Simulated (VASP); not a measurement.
# TiO2 (Pbcn) in VASP: single point with PBE+U

Aim: the single point of TiO2 with PBE+U.

All numbers are computed with VASP 6.6.1; they aren't measurements. Logs are shortened: lines on timing, memory, paths and dates and some standing lists are left out, and cuts for length are marked.

## Step 1: The cell of the first run

Symmetry: Pbcn, No. 60, orthorhombic system. Conventional cell: a = 4.591 Å, b = 5.559 Å, c = 4.977 Å, α = 90.00°, β = 90.00°, γ = 90.00°. Within 2.5 Å of Ti (site symmetry 2) lie 6 O at 1.92 to 2.08 Å. O (site symmetry 1) has 3 Ti at 1.92 to 2.08 Å and 12 O at 2.59 to 3.02 Å within 3.1 Å.

## Step 2: Single point, PBE+U

The input, INCAR:

```
  PREC = Accurate
  ENCUT = 520
  EDIFF = 1E-6
  ISMEAR = 0
  SIGMA = 0.02
  LREAL = F
  LASPH = T
  NELM = 150
  ALGO = Normal
  ISIF = 2
  LWAVE = F
  LCHARG = F
  LMAXMIX = 4
  LDAU = T
  LDAUTYPE = 2
  LDAUL = 2 -1
  LDAUU = 4 0
  LDAUJ = 0 0
  LDAUPRINT = 1
  GGA = PE
  NBANDS = 60
```

The input, KPOINTS:

```
Automatic mesh
0
Gamma
  6 4 6
```

The input, POSCAR:

```
TiO2
1.0
    4.5912266200      0.0000000000      0.0000000000
    0.0000000000      5.5587953999      0.0000000000
    0.0000000000      0.0000000000      4.9769398859
Ti O
4 8
Direct
    0.5000000000      0.6698259022      0.7500000000
    0.0000000000      0.8301740978      0.2500000000
    0.5000000000      0.3301740978      0.2500000000
    0.0000000000      0.1698259022      0.7500000000
    0.7272105707      0.6175033213      0.0811005595
    0.2272105707      0.8824966787      0.9188994405
    0.7727894293      0.8824966787      0.5811005595
    0.2727894293      0.6175033213      0.4188994405
    0.7272105707      0.3824966787      0.5811005595
    0.2272105707      0.1175033213      0.4188994405
    0.7727894293      0.1175033213      0.0811005595
    0.2727894293      0.3824966787      0.9188994405
```

Potentials or basis: VASP PAW PBE potentials, release 64 (Ti_sv, O).

Command:

```
$ cat potpaw_PBE.64/Ti_sv/POTCAR potpaw_PBE.64/O/POTCAR > POTCAR
$ mpirun -np 1 vasp_std > vasp.out
```

OUTCAR:

```text
PREC = Accurate
   ENCUT = 520
   EDIFF = 1E-6
   ISMEAR = 0
   LREAL = F
   LASPH = T
   NELM = 150
   ISIF = 2
   GGA = PE

 ion  position               nearest neighbor table
   1  0.500  0.670  0.750-   6 1.92   7 1.92   5 1.97   8 1.97   9 2.08  12 2.08
   2  0.000  0.830  0.250-   5 1.92   8 1.92   7 1.97   6 1.97  10 2.08  11 2.08
   3  0.500  0.330  0.250-  10 1.92  11 1.92   9 1.97  12 1.97   5 2.08   8 2.08
   4  0.000  0.170  0.750-   9 1.92  12 1.92  11 1.97  10 1.97   6 2.08   7 2.08
   5  0.727  0.618  0.081-   2 1.92   1 1.97   3 2.08
   6  0.227  0.882  0.919-   1 1.92   2 1.97   4 2.08
   7  0.773  0.882  0.581-   1 1.92   2 1.97   4 2.08
   8  0.273  0.618  0.419-   2 1.92   1 1.97   3 2.08
   9  0.727  0.382  0.581-   4 1.92   3 1.97   1 2.08
  10  0.227  0.118  0.419-   3 1.92   4 1.97   2 2.08
  11  0.773  0.118  0.081-   3 1.92   4 1.97   2 2.08
  12  0.273  0.382  0.919-   4 1.92   3 1.97   1 2.08

  LATTYP: Found a simple orthorhombic cell.
 ALAT       =     4.5912266200
 B/A-ratio  =     1.0840109404
 C/A-ratio  =     1.2107429800

  Lattice vectors:

 A1 = (  -4.5912266200,   0.0000000000,   0.0000000000)
 A2 = (   0.0000000000,   0.0000000000,   4.9769398859)
 A3 = (   0.0000000000,   5.5587953999,   0.0000000000)

Analysis of symmetry for initial positions (statically):
=====================================================================
 Subroutine PRICEL returns:
 Original cell was already a primitive cell.

 Routine SETGRP: Setting up the symmetry group for a
 simple orthorhombic supercell.

 Subroutine GETGRP returns: Found  8 space group operations
 (whereof  2 operations were pure point group operations)
 out of a pool of  8 trial point group operations.

The static configuration has the point symmetry S_2 .
 The point group associated with its full space group is D_2h.

Analysis of symmetry for dynamics (positions and initial velocities):
=====================================================================
 Subroutine PRICEL returns:
 Original cell was already a primitive cell.

 Routine SETGRP: Setting up the symmetry group for a
 simple orthorhombic supercell.

 Subroutine GETGRP returns: Found  8 space group operations
 (whereof  2 operations were pure point group operations)
 out of a pool of  8 trial point group operations.

The dynamic configuration has the point symmetry S_2 .
 The point group associated with its full space group is D_2h.

 Subroutine INISYM returns: Found  8 space group operations
 (whereof  2 operations are pure point group operations),
 and found     1 'primitive' translations

----------------------------------------------------------------------------------------

                                     Primitive cell

  volume of cell :     127.0199

  direct lattice vectors                    reciprocal lattice vectors
     4.591226620  0.000000000  0.000000000     0.217806718  0.000000000  0.000000000
     0.000000000  5.558795400  0.000000000     0.000000000  0.179895090  0.000000000
     0.000000000  0.000000000  4.976939886     0.000000000  0.000000000  0.200926678

  length of vectors
     4.591226620  5.558795400  4.976939886     0.217806718  0.179895090  0.200926678

  position of ions in fractional coordinates (direct lattice)
     0.500000000  0.669825902  0.750000000
     0.000000000  0.830174098  0.250000000
     0.500000000  0.330174098  0.250000000
     0.000000000  0.169825902  0.750000000
     0.727210571  0.617503321  0.081100560
     0.227210571  0.882496679  0.918899440
[... 81 lines left out ...]
   NGX,Y,Z   is equivalent  to a cutoff of  13.04, 12.56, 13.36 a.u.
   NGXF,Y,Z  is equivalent  to a cutoff of  26.07, 25.12, 26.72 a.u.
 SYSTEM =  unknown system
   PREC   = accura    normal or accurate (medium, high low for compatibility)
   ISTART =      0    job   : 0-new  1-cont  2-samecut
   ICHARG =      2    charge: 1-file 2-atom 10-const
   ISPIN  =      1    spin polarized calculation?
   LNONCOLLINEAR =      F non collinear calculations
   LSORBIT =      F    spin-orbit coupling
   LASPH  =      T    aspherical Exc in radial PAW
   ENCUT  =  520.0 eV  38.22 Ry    6.18 a.u.   8.54 10.34  9.25*2*pi/ulx,y,z
   NELM   =    150;   NELMIN=  2; NELMDL= -5     # of ELM steps
   EDIFF  = 0.1E-05   stopping-criterion for ELM
   LREAL  =      F    real-space projection
   EDIFFG = 0.1E-04   stopping-criterion for IOM
   NSW    =      0    number of steps for IOM
   IBRION =     -1    ionic relax: 0-MD 1-quasi-New 2-CG
   NFREE  =      0    steps in history (QN), initial steepest desc. (CG)
   ISIF   =      2    stress and relaxation
   ISYM   =      2    0-nonsym 1-usesym 2-fastsym
   POTIM  = 0.5000    time-step for ionic-motion
   TEBEG  =    0.0;   TEEND  =   0.0 temperature during run
   PSTRESS=    0.0 pullay stress
   NELECT =      96.0000    total number of electrons
   NUPDOWN=      -1.0000    fix difference up-down
   EMIN   =  10.00;   EMAX   =-10.00  energy-range for DOS
   EFERMI =   0.00;   METHOD = LEGACY
   ISMEAR =     0;   SIGMA  =   0.02  broadening in eV -4-tet -1-fermi 0-gaus
   EFERMI_NEDOS =   21; number of points for ismear=-14 and -15
   IALGO  =     38    algorithm
   IMIX   =      4    mixing-type and parameters
     AMIX     =   0.40;   BMIX     =  1.00
     AMIX_MAG =   1.60;   BMIX_MAG =  1.00
  volume/ion in A,a.u.               =      10.58        71.43
  Fermi-wavevector in a.u.,A,eV,Ry     =   1.491219  2.817994 30.255722  2.223733
  Thomas-Fermi vector in A             =   2.603901
   LORBIT       =      0    0 simple, 1 ext, 2 COOP (PROOUT), +10 PAW based schemes
 LDA+U is selected, type is set to LDAUTYPE =  2
   angular momentum for each species LDAUL =     2   -1
   U (eV)           for each species LDAUU =   4.0  0.0
   J (eV)           for each species LDAUJ =   0.0  0.0
   GGA     = PE    functional components
   LHFCALC =     F    Hartree Fock is set to
   AEXX    =    0.0000 exact exchange contribution
   IVDW    =     0    specifies the selected vdW correction
   LEPSILON=     F    determine dielectric tensor
   LRPA    =     F    only Hartree local field effects (RPA)
 non-spin polarized calculation
 Gauss-broadening in eV      SIGMA  =   0.02
  energy-cutoff  :      520.00
  volume of cell :      127.02
 maximum number of plane-waves:      3448
 NGX is ok and might be reduce to    36

atom =   1  type =  1  l = 2

 onsite density matrix

spin component  1
[... 116 lines left out ...]
  o =  0.0889  v = -0.5659  0.8245 -0.0000 -0.0000  0.0000  0.0000  0.0000  0.0000  0.0000  0.0000      0.0000  0.0000  0.0000  0.0000  0.0000  0.0000  0.0000  0.0000  0.0000  0.0000
  o =  0.0889  v =  0.0000  0.0000  0.0000  0.0000  0.0000 -0.5659  0.8245 -0.0000 -0.0000  0.0000      0.0000  0.0000  0.0000  0.0000  0.0000  0.0000  0.0000  0.0000  0.0000  0.0000
  o =  0.0936  v =  0.0000  0.0000  0.8061  0.5629  0.1825  0.0000  0.0000  0.0000  0.0000  0.0000      0.0000  0.0000  0.0000  0.0000  0.0000  0.0000  0.0000  0.0000  0.0000  0.0000
  o =  0.0936  v =  0.0000  0.0000  0.0000  0.0000  0.0000  0.0000  0.0000  0.8061  0.5629  0.1825      0.0000  0.0000  0.0000  0.0000  0.0000  0.0000  0.0000  0.0000  0.0000  0.0000
  o =  0.1105  v =  0.0000 -0.0000 -0.2624  0.0637  0.9628  0.0000  0.0000  0.0000  0.0000  0.0000      0.0000  0.0000  0.0000  0.0000  0.0000  0.0000  0.0000  0.0000  0.0000  0.0000
  o =  0.1105  v =  0.0000  0.0000  0.0000  0.0000  0.0000  0.0000 -0.0000 -0.2624  0.0637  0.9628      0.0000  0.0000  0.0000  0.0000  0.0000  0.0000  0.0000  0.0000  0.0000  0.0000
  o =  0.2403  v = -0.8245 -0.5659  0.0000  0.0000 -0.0000  0.0000  0.0000  0.0000  0.0000  0.0000      0.0000  0.0000  0.0000  0.0000  0.0000  0.0000  0.0000  0.0000  0.0000  0.0000
  o =  0.2403  v =  0.0000  0.0000  0.0000  0.0000  0.0000 -0.8245 -0.5659  0.0000  0.0000 -0.0000      0.0000  0.0000  0.0000  0.0000  0.0000  0.0000  0.0000  0.0000  0.0000  0.0000
  o =  0.2534  v =  0.0000  0.0000  0.0000  0.0000  0.0000  0.0000 -0.0000 -0.5304  0.8241 -0.1991      0.0000  0.0000  0.0000  0.0000  0.0000  0.0000  0.0000  0.0000  0.0000  0.0000
  o =  0.2534  v =  0.0000 -0.0000 -0.5304  0.8241 -0.1991  0.0000  0.0000  0.0000  0.0000  0.0000      0.0000  0.0000  0.0000  0.0000  0.0000  0.0000  0.0000  0.0000  0.0000  0.0000

 number of electron      96.0000003 magnetization

 Free energy of the ion-electron system (eV)
  ---------------------------------------------------
  ext. energy  EPLUGINS =         0.00000000
  ---------------------------------------------------
  free energy    TOTEN  =       -96.75821946 eV

  energy without entropy =      -96.75821946  energy(sigma->0) =      -96.75821946

 E-fermi :   4.7369     XC(G=0): -11.3716

 val. band max:        4.6512691945   @ k =   0.0000   0.0000   0.0000
 cond. band min:       7.5858677015   @ k =   0.0000   0.0000   0.5000
 fundamental gap:      2.9345985071
 Fermi energy:         4.7368620941

 k-point     1 :       0.0000    0.0000    0.0000
  band No.  band energies     occupation
      1     -53.0201      2.00000
      2     -53.0032      2.00000
      3     -52.9943      2.00000
      4     -52.9906      2.00000
      5     -29.3455      2.00000
      6     -29.2909      2.00000
[... 1501 lines left out ...]
     59       8.9122      0.00000
     60       8.9122      0.00000

 [... further k-points ...]

------------------------ aborting loop because EDIFF is reached ----------------------------------------

  FORCE on cell =-STRESS in cart. coord.  units (eV):
  Direction    XX          YY          ZZ          XY          YZ          ZX
  --------------------------------------------------------------------------------------
  -------------------------------------------------------------------------------------
  Total        3.7131035      2.9955939      3.6016535      0.0000000      0.0000000     -0.0000000
  in kB       46.8355720     37.7851981     45.4297870      0.0000000      0.0000000     -0.0000000
  external PRESSURE =      43.3501857 kB  Pullay stress =       0.0000000 kB

 VOLUME and BASIS-vectors are now :
 -----------------------------------------------------------------------------
  energy-cutoff  :      520.00
  volume of cell :      127.02
      direct lattice vectors                 reciprocal lattice vectors
     4.591226620  0.000000000  0.000000000     0.217806718  0.000000000  0.000000000
     0.000000000  5.558795400  0.000000000     0.000000000  0.179895090  0.000000000
     0.000000000  0.000000000  4.976939886     0.000000000  0.000000000  0.200926678

 POSITION                                       TOTAL-FORCE (eV/Angst)
 -----------------------------------------------------------------------------------
      2.29561      3.72343      3.73270        -0.000000     -0.258034      0.000000
      0.00000      4.61477      1.24423        -0.000000      0.258034      0.000000
      2.29561      1.83537      1.24423        -0.000000      0.258034     -0.000000
      0.00000      0.94403      3.73270        -0.000000     -0.258034     -0.000000
      3.33879      3.43257      0.40363        -0.002443     -0.129033      0.013085
      1.04318      4.90562      4.57331        -0.002443      0.129033     -0.013085
      3.54805      4.90562      2.89210         0.002443      0.129033      0.013085
      1.25244      3.43257      2.08484         0.002443     -0.129033     -0.013085
      3.33879      2.12622      2.89210        -0.002443      0.129033      0.013085
      1.04318      0.65318      2.08484        -0.002443     -0.129033     -0.013085
      3.54805      0.65318      0.40363         0.002443     -0.129033      0.013085
      1.25244      2.12622      4.57331         0.002443      0.129033     -0.013085
 -----------------------------------------------------------------------------------
    total drift:                                0.000000      0.000000      0.000000

  FREE ENERGIE OF THE ION-ELECTRON SYSTEM (eV)
  ---------------------------------------------------
  free  energy   TOTEN  =       -96.7582194563 eV

  energy  without entropy=      -96.7582194563  energy(sigma->0) =      -96.75821946
```

Run time: 7.6 min. Hardware: 1 thread of Intel Xeon Platinum 8488C (Sapphire Rapids), shared host; peak memory 0.4 GiB.

Results:

```yaml
Free_energy: -96.7582 eV
Pressure: 4.3 GPa
Largest_force: 0.258 eV/Å
Band_gap_on_the_k_mesh: 2.93 eV (least direct gap 3.01 eV)
```

Forces in eV/Å, atoms in the order of the input:
```
Ti   0.000 -0.258  0.000
Ti   0.000  0.258  0.000
Ti   0.000  0.258  0.000
Ti   0.000 -0.258  0.000
O   -0.002 -0.129  0.013
O   -0.002  0.129 -0.013
O    0.002  0.129  0.013
O    0.002 -0.129 -0.013
O   -0.002  0.129  0.013
O   -0.002 -0.129 -0.013
O    0.002 -0.129  0.013
O    0.002  0.129 -0.013
```

Eigenvalues of the final occupation matrices:
```
    site  spin  trace               eigenvalues
site 1 d     1   0.79  0.09 0.09 0.11 0.24 0.25
site 1 d     2   0.79  0.09 0.09 0.11 0.24 0.25
site 2 d     1   0.79  0.09 0.09 0.11 0.24 0.25
site 2 d     2   0.79  0.09 0.09 0.11 0.24 0.25
site 3 d     1   0.79  0.09 0.09 0.11 0.24 0.25
site 3 d     2   0.79  0.09 0.09 0.11 0.24 0.25
site 4 d     1   0.79  0.09 0.09 0.11 0.24 0.25
site 4 d     2   0.79  0.09 0.09 0.11 0.24 0.25
```

Caveat: the cell stands under pressure. A k mesh can miss the band edges.
